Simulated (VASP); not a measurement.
# BeSe (F-43m) in VASP: notebook

The runs below take BeSe through single point, relaxation of cell and atoms, with RPBE, PBE+D4, r2SCAN+rVV10.

All numbers are computed with VASP 6.6.1; they aren't measurements. Logs are shortened: lines on timing, memory, paths and dates and some standing lists are left out, and cuts for length are marked.

### Step 1. The cell of the first run

Symmetry: F-43m, No. 216, cubic system. The conventional cell has a = 5.224 Å, b = 5.224 Å, c = 5.224 Å, α = 90.00°, β = 90.00°, γ = 90.00°. Within 3.0 Å of Be (site symmetry -43m) lie 4 Se at 2.26 Å. Within 3.0 Å of Se (site symmetry -43m) lie 4 Be at 2.26 Å.

### Step 2. Single point, RPBE

The input, INCAR:

```
ALGO = Normal ; EDIFF = 1E-6
ENCUT = 600 ; GGA = RP
GGA_COMPAT = False ; ISIF = 2
ISMEAR = 0 ; LASPH = True
LCHARG = False ; LREAL = False
LWAVE = False ; NBANDS = 11
NELM = 120 ; PREC = Accurate
SIGMA = 0.05
```

The input, KPOINTS:

```
k-points
0
Gamma
  6 6 6
```

The input, POSCAR:

```
BeSe
1.0
    0.0000000000      2.6121926123      2.6121926123
    2.6121926123      0.0000000000      2.6121926123
    2.6121926123      2.6121926123      0.0000000000
Be Se
1 1
Direct
    0.0000000000      0.0000000000      0.0000000000
    0.7500000000      0.7500000000      0.7500000000
```

Potentials or basis: VASP PAW PBE potentials, release 64 (Be, Se).

Started as:

```
$ cat potpaw_PBE.64/Be/POTCAR potpaw_PBE.64/Se/POTCAR > POTCAR
$ mpirun -np 1 vasp_std > vasp.out
```

OUTCAR:

```text
EDIFF = 1E-6
   ENCUT = 600
   GGA = RP
   ISIF = 2
   ISMEAR = 0
   LASPH = True
   LREAL = False
   NELM = 120
   PREC = Accurate

 ion  position               nearest neighbor table
   1  0.000  0.000  0.000-   2 2.26   2 2.26   2 2.26   2 2.26
   2  0.750  0.750  0.750-   1 2.26   1 2.26   1 2.26   1 2.26

  LATTYP: Found a face centered cubic cell.
 ALAT       =     5.2243852246

  Lattice vectors:

 A1 = (   0.0000000000,   2.6121926123,   2.6121926123)
 A2 = (   2.6121926123,   0.0000000000,   2.6121926123)
 A3 = (   2.6121926123,   2.6121926123,   0.0000000000)

Analysis of symmetry for initial positions (statically):
=====================================================================
 Subroutine PRICEL returns:
 Original cell was already a primitive cell.

 Routine SETGRP: Setting up the symmetry group for a
 face centered cubic supercell.

 Subroutine GETGRP returns: Found 24 space group operations
 (whereof 24 operations were pure point group operations)
 out of a pool of 48 trial point group operations.

The static configuration has the point symmetry T_d .

Analysis of symmetry for dynamics (positions and initial velocities):
=====================================================================
 Subroutine PRICEL returns:
 Original cell was already a primitive cell.

 Routine SETGRP: Setting up the symmetry group for a
 face centered cubic supercell.

 Subroutine GETGRP returns: Found 24 space group operations
 (whereof 24 operations were pure point group operations)
 out of a pool of 48 trial point group operations.

The dynamic configuration has the point symmetry T_d .

 Subroutine INISYM returns: Found 24 space group operations
 (whereof 24 operations are pure point group operations),
 and found     1 'primitive' translations

----------------------------------------------------------------------------------------

                                     Primitive cell

  volume of cell :      35.6489

  direct lattice vectors                    reciprocal lattice vectors
     0.000000000  2.612192612  2.612192612    -0.191410081  0.191410081  0.191410081
     2.612192612  0.000000000  2.612192612     0.191410081 -0.191410081  0.191410081
     2.612192612  2.612192612  0.000000000     0.191410081  0.191410081 -0.191410081

  length of vectors
     3.694198220  3.694198220  3.694198220     0.331531986  0.331531986  0.331531986

  position of ions in fractional coordinates (direct lattice)
     0.000000000  0.000000000  0.000000000
     0.750000000  0.750000000  0.750000000

  ion indices of the primitive-cell ions
   primitive index   ion index
                 1           1
                 2           2

----------------------------------------------------------------------------------------

 KPOINTS: k-points

Automatic generation of k-mesh.
 Grid dimensions read from file:
 generate k-points for:    6    6    6

 Generating k-lattice:

  Cartesian coordinates                     Fractional coordinates (reciprocal lattice)
    -0.031901680  0.031901680  0.031901680     0.166666667  0.000000000  0.000000000
     0.031901680 -0.031901680  0.031901680     0.000000000  0.166666667  0.000000000
     0.031901680  0.031901680 -0.031901680     0.000000000  0.000000000  0.166666667

  Length of vectors
     0.055255331  0.055255331  0.055255331

  Shift w.r.t. Gamma in fractional coordinates (k-lattice)
     0.000000000  0.000000000  0.000000000

 Subroutine IBZKPT returns following result:
 ===========================================

 Found     16 irreducible k-points:

 Following reciprocal coordinates:
            Coordinates               Weight
  0.000000  0.000000  0.000000      1.000000
  0.166667  0.000000  0.000000      8.000000
  0.333333  0.000000  0.000000      8.000000
  0.500000  0.000000  0.000000      4.000000
  0.166667  0.166667  0.000000      6.000000
  0.333333  0.166667  0.000000     24.000000
[... 8 lines left out ...]
 -0.333333  0.333333  0.166667     24.000000
 -0.333333  0.500000  0.166667     12.000000
   k-points           NKPTS =     16   k-points in BZ     NKDIM =     16   number of bands    NBANDS=     11
   number of dos      NEDOS =    301   number of ions     NIONS =      2
   total plane-waves  NPLWV =  27000
   dimension x,y,z NGX =    30 NGY =   30 NGZ =   30
   dimension x,y,z NGXF=    60 NGYF=   60 NGZF=   60
   ions per type =               1   1
   NGX,Y,Z   is equivalent  to a cutoff of  13.50, 13.50, 13.50 a.u.
   NGXF,Y,Z  is equivalent  to a cutoff of  27.00, 27.00, 27.00 a.u.
 SYSTEM =  unknown system
   PREC   = accura    normal or accurate (medium, high low for compatibility)
   ISTART =      0    job   : 0-new  1-cont  2-samecut
   ICHARG =      2    charge: 1-file 2-atom 10-const
   ISPIN  =      1    spin polarized calculation?
   LNONCOLLINEAR =      F non collinear calculations
   LSORBIT =      F    spin-orbit coupling
   LASPH  =      T    aspherical Exc in radial PAW
   ENCUT  =  600.0 eV  44.10 Ry    6.64 a.u.   7.38  7.38  7.38*2*pi/ulx,y,z
   NELM   =    120;   NELMIN=  2; NELMDL= -5     # of ELM steps
   EDIFF  = 0.1E-05   stopping-criterion for ELM
   LREAL  =      F    real-space projection
   EDIFFG = 0.1E-04   stopping-criterion for IOM
   NSW    =      0    number of steps for IOM
   IBRION =     -1    ionic relax: 0-MD 1-quasi-New 2-CG
   NFREE  =      0    steps in history (QN), initial steepest desc. (CG)
   ISIF   =      2    stress and relaxation
   ISYM   =      2    0-nonsym 1-usesym 2-fastsym
   POTIM  = 0.5000    time-step for ionic-motion
   TEBEG  =    0.0;   TEEND  =   0.0 temperature during run
   PSTRESS=    0.0 pullay stress
   NELECT =       8.0000    total number of electrons
   NUPDOWN=      -1.0000    fix difference up-down
   EMIN   =  10.00;   EMAX   =-10.00  energy-range for DOS
   EFERMI =   0.00;   METHOD = LEGACY
   ISMEAR =     0;   SIGMA  =   0.05  broadening in eV -4-tet -1-fermi 0-gaus
   EFERMI_NEDOS =   21; number of points for ismear=-14 and -15
   IALGO  =     38    algorithm
   IMIX   =      4    mixing-type and parameters
     AMIX     =   0.40;   BMIX     =  1.00
     AMIX_MAG =   1.60;   BMIX_MAG =  1.00
  volume/ion in A,a.u.               =      17.82       120.29
  Fermi-wavevector in a.u.,A,eV,Ry     =   0.994847  1.879988 13.465966  0.989721
  Thomas-Fermi vector in A             =   2.126826
   LORBIT       =      0    0 simple, 1 ext, 2 COOP (PROOUT), +10 PAW based schemes
   GGA     = RP    functional components
   LHFCALC =     F    Hartree Fock is set to
   AEXX    =    0.0000 exact exchange contribution
   IVDW    =     0    specifies the selected vdW correction
   LEPSILON=     F    determine dielectric tensor
   LRPA    =     F    only Hartree local field effects (RPA)
 non-spin polarized calculation
 Gauss-broadening in eV      SIGMA  =   0.05
  energy-cutoff  :      600.00
  volume of cell :       35.65
 maximum number of plane-waves:      1243
 NGX is ok and might be reduce to    30

 number of electron       8.0000000 magnetization

 Free energy of the ion-electron system (eV)
  ---------------------------------------------------
  ext. energy  EPLUGINS =         0.00000000
  ---------------------------------------------------
  free energy    TOTEN  =        -8.26444583 eV

  energy without entropy =       -8.26444583  energy(sigma->0) =       -8.26444583

 E-fermi :   3.2483     XC(G=0):  -9.1142

 val. band max:        3.0159671618   @ k =   0.0000   0.0000   0.0000
 cond. band min:       5.8474360600   @ k =   0.5000   0.5000   0.0000
 fundamental gap:      2.8314688982
 Fermi energy:         3.2482774444

 k-point     1 :       0.0000    0.0000    0.0000
  band No.  band energies     occupation
      1     -10.4617      2.00000
      2       3.0160      2.00000
      3       3.0160      2.00000
      4       3.0160      2.00000
      5       7.1787      0.00000
      6       8.0755      0.00000
      7       8.0755      0.00000
      8       8.0755      0.00000
      9      14.9689      0.00000
     10      15.3642      0.00000
     11      15.3642      0.00000

 k-point     2 :       0.1667    0.0000    0.0000
  band No.  band energies     occupation
      1     -10.2123      2.00000
      2       1.1070      2.00000
      3       2.6990      2.00000
      4       2.6990      2.00000
      5       7.5056      0.00000
      6       8.5974      0.00000
      7       8.5974      0.00000
      8       9.7011      0.00000
      9      14.2722      0.00000
     10      14.2722      0.00000
     11      15.2340      0.00000

 k-point     3 :       0.3333    0.0000    0.0000
  band No.  band energies     occupation
      1      -9.6118      2.00000
      2      -1.3274      2.00000
      3       2.2104      2.00000
      4       2.2104      2.00000
      5       7.3440      0.00000
      6       9.0563      0.00000
      7       9.0563      0.00000
      8      12.3356      0.00000
      9      14.8659      0.00000
     10      14.8659      0.00000
     11      15.0631      0.00000

 k-point     4 :       0.5000    0.0000    0.0000
  band No.  band energies     occupation
      1      -9.2308      2.00000
      2      -2.3728      2.00000
      3       2.0112      2.00000
      4       2.0112      2.00000
      5       7.2585      0.00000
      6       9.0201      0.00000
      7       9.0201      0.00000
      8      13.0606      0.00000
      9      16.3841      0.00000
     10      17.0907      0.00000
     11      17.0914      0.00000
[... 127 lines left out ...]
 k-point    14 :       0.5000    0.3333    0.1667
  band No.  band energies     occupation
      1      -9.1766      2.00000
      2      -1.2176      2.00000
      3       0.1825      2.00000
      4       1.2084      2.00000
      5       8.1692      0.00000
      6       9.5407      0.00000
      7       9.6282      0.00000
      8      12.2867      0.00000
      9      14.8299      0.00000
     10      15.8615      0.00000
     11      18.2693      0.00000

 k-point    15 :      -0.3333    0.3333    0.1667
  band No.  band energies     occupation
      1      -8.9042      2.00000
      2      -1.5871      2.00000
      3      -0.2681      2.00000
      4       0.7894      2.00000
      5       8.7917      0.00000
      6       9.0544      0.00000
      7      11.5374      0.00000
      8      11.9702      0.00000
      9      13.4095      0.00000
     10      17.3291      0.00000
     11      17.8132      0.00000

 k-point    16 :      -0.3333    0.5000    0.1667
  band No.  band energies     occupation
      1      -8.7880      2.00000
      2      -1.4512      2.00000
      3      -0.1818      2.00000
      4       0.0900      2.00000
      5       7.7143      0.00000
      6       8.9650      0.00000
      7      11.7945      0.00000
      8      12.4554      0.00000
      9      16.1366      0.00000
     10      16.4509      0.00000
     11      18.7461      0.00000

------------------------ aborting loop because EDIFF is reached ----------------------------------------

  FORCE on cell =-STRESS in cart. coord.  units (eV):
  Direction    XX          YY          ZZ          XY          YZ          ZX
  --------------------------------------------------------------------------------------
  -------------------------------------------------------------------------------------
  Total        0.0319339      0.0319339      0.0319339      0.0000000      0.0000000      0.0000000
  in kB        1.4352132      1.4352132      1.4352132      0.0000000      0.0000000      0.0000000
  external PRESSURE =       1.4352132 kB  Pullay stress =       0.0000000 kB

 VOLUME and BASIS-vectors are now :
 -----------------------------------------------------------------------------
  energy-cutoff  :      600.00
  volume of cell :       35.65
      direct lattice vectors                 reciprocal lattice vectors
     0.000000000  2.612192612  2.612192612    -0.191410081  0.191410081  0.191410081
     2.612192612  0.000000000  2.612192612     0.191410081 -0.191410081  0.191410081
     2.612192612  2.612192612  0.000000000     0.191410081  0.191410081 -0.191410081

 POSITION                                       TOTAL-FORCE (eV/Angst)
 -----------------------------------------------------------------------------------
      0.00000      0.00000      0.00000         0.000000      0.000000      0.000000
      3.91829      3.91829      3.91829        -0.000000     -0.000000     -0.000000
 -----------------------------------------------------------------------------------
    total drift:                               -0.000000     -0.000000     -0.000000

  FREE ENERGIE OF THE ION-ELECTRON SYSTEM (eV)
  ---------------------------------------------------
  free  energy   TOTEN  =        -8.2644458271 eV

  energy  without entropy=       -8.2644458271  energy(sigma->0) =       -8.26444583
```

It took 16 s on 1 thread of Intel Xeon 8259CL, shared host; peak memory 0.16 GiB.

Results:

```yaml
Free_energy: -8.2644 eV
Pressure: 0.1 GPa
Band_gap_on_the_k_mesh: 2.83 eV (least direct gap 4.16 eV)
```

Levels at points of the mesh, in eV from the valence-band top:
```tsv
k point	band 2	band 3	band 4	band 5	band 6	band 7
(0.00, 0.00, 0.00)	0.00	0.00	0.00	4.16	5.06	5.06
(0.50, 0.00, 0.00)	-5.39	-1.00	-1.00	4.24	6.00	6.00
(0.50, 0.50, 0.00)	-4.83	-2.48	-2.48	2.83	4.28	11.42
```

Caveat: the PAW data sets were made with another functional, which shifts forces and pressure a little.

[end of part 1 of 2]
